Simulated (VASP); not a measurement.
A run of VASP 6.6.1:

File INCAR:

```
PREC = Accurate ; ENCUT = 500
EDIFF = 1E-6 ; ISMEAR = -1
SIGMA = 0.0123 ; LREAL = F
LASPH = T ; NELM = 120
ALGO = Normal ; ISIF = 2
LWAVE = F ; LCHARG = F
GGA = PE ; NBANDS = 16
GGA_COMPAT = F
```

KPOINTS

```
Automatic mesh
0
Gamma
  8 8 8
```

The input POSCAR:

```
CdTe
1.0
    0.0000000000      3.3078719440      3.3078719440
    3.3078719440      0.0000000000      3.3078719440
    3.3078719440      3.3078719440      0.0000000000
Cd Te
1 1
Direct
    0.0000000000      0.0000000000      0.0000000000
    0.2500000000      0.2500000000      0.2500000000
```

Potentials or basis: VASP PAW PBE potentials, release 64 (Cd, Te).

Run with:

```console
$ cat potpaw_PBE.64/Cd/POTCAR potpaw_PBE.64/Te/POTCAR > POTCAR
$ mpirun -np 1 vasp_std > vasp.out
```

Hardware: 1 thread of Intel Xeon 8481C, with other jobs on the host.

Task: Estimate the wall time of this run.

Result: Run time: 44 s on 1 thread of Intel Xeon 8481C (shared host), peak memory 0.21 GiB. Counts: scf iterations 12, k points 29.
